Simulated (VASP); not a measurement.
# WS3 in VASP: a series of runs, part 2 of 2

VASP 6.6.1. The steps go on from the part before.

## (3) Single point, PBE+D3(BJ), collinear spin

Contents of INCAR:

```
SYSTEM = WS3
ALGO     = Normal         ! electronic algorithm
DIPOL    = 0.5 0.5 0.360
EDIFF    = 1E-7           ! SCF threshold, eV
ENCUT    = 520            ! plane-wave cutoff, eV
GGA      = PE             ! functional
IDIPOL   = 3            
ISIF     = 2              ! what is computed and relaxed
ISMEAR   = 0              ! smearing method
ISPIN    = 2              ! spin polarisation
IVDW     = 12             ! dispersion correction
KPAR     = 2            
LASPH    = .True.         ! aspherical terms in the spheres
LCHARG   = .False.        ! write CHGCAR
LDIPOL   = .True.       
LMAXMIX  = 4              ! l up to which the mixer works
LORBIT   = 11             ! projections on sites
LREAL    = .False.        ! projectors in reciprocal space
LWAVE    = .False.        ! write WAVECAR
MAGMOM   = 0 0 2 0        ! initial moments
NBANDS   = 28             ! bands
NELM     = 150            ! most SCF steps
PREC     = Accurate       ! precision mode
SIGMA    = 0.05           ! smearing width, eV
```

Contents of KPOINTS:

```
k-points
0
Gamma
  9 9 1
  0 0 0
```

Contents of POSCAR:

```
WS3
1.0
    3.1595456682      0.0000000000      0.0000000000
   -1.5797728341      2.7362468131      0.0000000000
    0.0000000000      0.0000000000     18.6521287165
S W
3 1
Direct
    0.3333333333      0.6666666667      0.2144527341
    0.3333333333      0.6666666667      0.3834483895
    0.8333333333      1.0000000000      0.5414436149
    0.6666666667      0.3333333333      0.2989505578
```

Potentials or basis: VASP PAW PBE potentials, release 64 (S, W_sv).

Started as:

```sh
> cat potpaw_PBE.64/S/POTCAR potpaw_PBE.64/W_sv/POTCAR > POTCAR
> mpirun -np 2 vasp_std > vasp.out
```

OUTCAR:

```text
SYSTEM = WS3
   EDIFF = 1E-7
   ENCUT = 520
   GGA = PE
   ISIF = 2
   ISMEAR = 0
   ISPIN = 2
   IVDW = 12
   LASPH = .True.
   LORBIT = 11
   LREAL = .False.
   NELM = 150
   PREC = Accurate
 IVDW          = 12

 ion  position               nearest neighbor table
   1  0.333  0.667  0.214-   4 2.41   4 2.41   4 2.41
   2  0.333  0.667  0.383-   4 2.41   4 2.41   4 2.41
   3  0.833  0.000  0.541-
   4  0.667  0.333  0.299-   1 2.41   1 2.41   1 2.41   2 2.41   2 2.41   2 2.41

  LATTYP: Found a hexagonal cell.
 ALAT       =     3.1595456682
 C/A-ratio  =     5.9034211482

  Lattice vectors:

 A1 = (   3.1595456682,   0.0000000000,   0.0000000000)
 A2 = (  -1.5797728341,   2.7362468131,   0.0000000000)
 A3 = (   0.0000000000,   0.0000000000,  18.6521287165)

Analysis of symmetry for initial positions (statically):
=====================================================================
 Subroutine PRICEL returns:
 Original cell was already a primitive cell.

 Routine SETGRP: Setting up the symmetry group for a
 hexagonal supercell.

 Subroutine GETGRP returns: Found  1 space group operations
 (whereof  1 operations were pure point group operations)
 out of a pool of 24 trial point group operations.

The static configuration has the point symmetry C_1 .

Analysis of symmetry for dynamics (positions and initial velocities):
=====================================================================
 Subroutine PRICEL returns:
 Original cell was already a primitive cell.

 Routine SETGRP: Setting up the symmetry group for a
 hexagonal supercell.

 Subroutine GETGRP returns: Found  1 space group operations
 (whereof  1 operations were pure point group operations)
 out of a pool of 24 trial point group operations.

The dynamic configuration has the point symmetry C_1 .

Analysis of structural, dynamic, and magnetic symmetry:
=====================================================================
 Subroutine PRICEL returns:
 Original cell was already a primitive cell.

 Routine SETGRP: Setting up the symmetry group for a
 hexagonal supercell.

 Subroutine GETGRP returns: Found  1 space group operations
 (whereof  1 operations were pure point group operations)
 out of a pool of 24 trial point group operations.

The overall configuration has the point symmetry C_1 .

 Subroutine INISYM returns: Found  1 space group operations
 (whereof  1 operations are pure point group operations),
 and found     1 'primitive' translations

----------------------------------------------------------------------------------------

                                     Primitive cell

  volume of cell :     161.2532

  direct lattice vectors                    reciprocal lattice vectors
     3.159545668  0.000000000  0.000000000     0.316501201  0.182732054  0.000000000
    -1.579772834  2.736246813  0.000000000     0.000000000  0.365464108  0.000000000
     0.000000000  0.000000000 18.652128716     0.000000000  0.000000000  0.053613184

  length of vectors
     3.159545668  3.159545668 18.652128716     0.365464108  0.365464108  0.053613184

  position of ions in fractional coordinates (direct lattice)
     0.333333333  0.666666667  0.214452734
     0.333333333  0.666666667  0.383448390
     0.833333333  0.000000000  0.541443615
     0.666666667  0.333333333  0.298950558

[... 84 lines left out ...]
   ISIF   =      2    stress and relaxation
   ISYM   =      2    0-nonsym 1-usesym 2-fastsym
   POTIM  = 0.5000    time-step for ionic-motion
   TEBEG  =    0.0;   TEEND  =   0.0 temperature during run
   PSTRESS=    0.0 pullay stress
   NELECT =      32.0000    total number of electrons
   NUPDOWN=      -1.0000    fix difference up-down
   EMIN   =  10.00;   EMAX   =-10.00  energy-range for DOS
   EFERMI =   0.00;   METHOD = LEGACY
   ISMEAR =     0;   SIGMA  =   0.05  broadening in eV -4-tet -1-fermi 0-gaus
   EFERMI_NEDOS =   21; number of points for ismear=-14 and -15
   IALGO  =     38    algorithm
   IMIX   =      4    mixing-type and parameters
     AMIX     =   0.40;   BMIX     =  1.00
     AMIX_MAG =   1.60;   BMIX_MAG =  1.00
  volume/ion in A,a.u.               =      40.31       272.05
  Fermi-wavevector in a.u.,A,eV,Ry     =   0.954894  1.804489 12.406112  0.911823
  Thomas-Fermi vector in A             =   2.083683
   LORBIT       =     11    0 simple, 1 ext, 2 COOP (PROOUT), +10 PAW based schemes
   GGA     = PE    functional components
   LHFCALC =     F    Hartree Fock is set to
   AEXX    =    0.0000 exact exchange contribution
   IVDW    =    12    specifies the selected vdW correction
   LEPSILON=     F    determine dielectric tensor
   LRPA    =     F    only Hartree local field effects (RPA)
 spin polarized calculation
 Gauss-broadening in eV      SIGMA  =   0.05
  energy-cutoff  :      520.00
  volume of cell :      161.25
 maximum number of plane-waves:      4372
   NGX = 11   NGY = 11   NGZ = 69

 dipolmoment           0.000000      0.000000     -0.111586 electrons x Angstroem

 number of electron      31.9999997 magnetization       0.7466126

 dipolmoment           0.000000      0.000000      0.058508 electrons x Angstroem

 Free energy of the ion-electron system (eV)
  ---------------------------------------------------
  ext. energy  EPLUGINS =         0.00000000
  ---------------------------------------------------
  free energy    TOTEN  =       -25.78845113 eV

  energy without entropy =      -25.78574570  energy(sigma->0) =      -25.78709842

 E-fermi :  -0.5428     XC(G=0):  -5.5580

 val. band max:       -0.5432493571   @ k =   0.0000   0.0000   0.0000
 cond. band min:      -0.5306555779   @ k =   0.1111   0.3333   0.0000
 fundamental gap:      0.0125937792
 Fermi energy:        -0.5427707964

 spin component 1

 k-point     1 :       0.0000    0.0000    0.0000
  band No.  band energies     occupation
      1     -74.7262      1.00000
      2     -38.9971      1.00000
      3     -38.7998      1.00000
      4     -38.7970      1.00000
      5     -15.5357      1.00000
      6     -13.9514      1.00000
[... 733 lines left out ...]
     27       8.8189      0.00000
     28       9.1834      0.00000

 [... further k-points ...]

 spin component 2

 k-point     1 :       0.0000    0.0000    0.0000
  band No.  band energies     occupation
      1     -74.7075      1.00000
      2     -38.9634      1.00000
      3     -38.7785      1.00000
      4     -38.7767      1.00000
      5     -15.5182      1.00000
      6     -13.9148      1.00000
[... 733 lines left out ...]
     27       8.9937      0.00000
     28       9.2619      0.00000

 [... further k-points ...]

------------------------ aborting loop because EDIFF is reached ----------------------------------------

 vacuum level on the upper side and lower side of the slab       (xc-potential included)         0.636        -0.570

 Edisp (eV)   -1.24668

 E8    (eV) :    -0.5360

  FORCE on cell =-STRESS in cart. coord.  units (eV):
  Direction    XX          YY          ZZ          XY          YZ          ZX
  --------------------------------------------------------------------------------------
  -------------------------------------------------------------------------------------
  Total      -2.82330    -2.91947    -0.12944     0.17606     0.02117     0.11289
  in kB     -28.05173   -29.00722    -1.28611     1.74926     0.21032     1.12165
  external pressure =      -19.45 kB  Pullay stress =        0.00 kB

 VOLUME and BASIS-vectors are now :
 -----------------------------------------------------------------------------
  energy-cutoff  :      520.00
  volume of cell :      161.25
      direct lattice vectors                 reciprocal lattice vectors
     3.159545668  0.000000000  0.000000000     0.316501201  0.182732054  0.000000000
    -1.579772834  2.736246813  0.000000000     0.000000000  0.365464108  0.000000000
     0.000000000  0.000000000 18.652128716     0.000000000  0.000000000  0.053613184

 POSITION                                       TOTAL-FORCE (eV/Angst)
 -----------------------------------------------------------------------------------
     -0.00000      1.82416      4.00000        -0.001282      0.003312     -0.023587
     -0.00000      1.82416      7.15213        -0.015086     -0.005215     -0.082727
      2.63295      0.00000     10.09908         0.029804      0.007693      0.003558
      1.57977      0.91208      5.57606        -0.013436     -0.005789      0.102756
 -----------------------------------------------------------------------------------
    total drift:                                0.000004      0.000006     -0.000147

  FREE ENERGIE OF THE ION-ELECTRON SYSTEM (eV)
  ---------------------------------------------------
  free  energy   TOTEN  =       -27.0351338028 eV

  energy  without entropy=      -27.0324283713  energy(sigma->0) =      -27.03378109

 vacuum level on the upper side and lower side of the slab         6.307         5.058

 total charge

# of ion       s       p       d       tot
------------------------------------------
    1        1.358   2.366   0.000   3.724
    2        1.369   2.340   0.000   3.709
    3        1.418   2.020   0.000   3.439
    4        2.321   6.330   3.376  12.026
--------------------------------------------------
tot          6.466  13.056   3.376  22.898

 magnetization (x)

# of ion       s       p       d       tot
------------------------------------------
    1        0.000   0.002   0.000   0.002
    2        0.003   0.019   0.000   0.022
    3        0.013   0.402   0.000   0.415
    4        0.001   0.002   0.039   0.042
--------------------------------------------------
tot          0.018   0.425   0.039   0.481
```

Wall time 2.9 min (2 MPI ranks of Intel Xeon 6975P-C (Granite Rapids), shared host); peak memory 0.5 GiB.

Results:

```yaml
Free_energy: -27.0351 eV
Largest_force: 0.104 eV/Å
Net_moment: 0.75 μB per cell
Site_moments: S +0.00, +0.02, +0.41; W +0.04 μB
Valence_electrons_inside_the_program's_atomic_spheres: S 3.72, 3.71, 3.44; W 12.03
Dispersion_energy_per_atom: -0.312 eV
```

Forces on the atoms (eV/Å):
```
S   -0.001  0.003 -0.024
S   -0.015 -0.005 -0.083
S    0.030  0.008  0.004
W   -0.013 -0.006  0.103
```

Levels at points of the mesh, in eV from the Fermi level:
Spin up:
| k point | band 14 | band 15 | band 16 | band 17 | band 18 | band 19 |
| --- | --- | --- | --- | --- | --- | --- |
| (0.00, 0.00, 0.00) | -1.50 | 0.00 | 1.51 | 1.53 | 2.77 | 2.77 |
Spin down:
| k point | band 13 | band 14 | band 15 | band 16 | band 17 | band 18 | band 19 | band 20 |
| --- | --- | --- | --- | --- | --- | --- | --- | --- |
| (0.00, 0.00, 0.00) | -1.72 | -1.14 | 0.19 | 2.07 | 2.09 | 2.79 | 2.79 | 2.93 |

Caveat: a moment this small can come from the mesh or the smearing; spin-orbit coupling is left out, which moves the levels of the heavy elements.
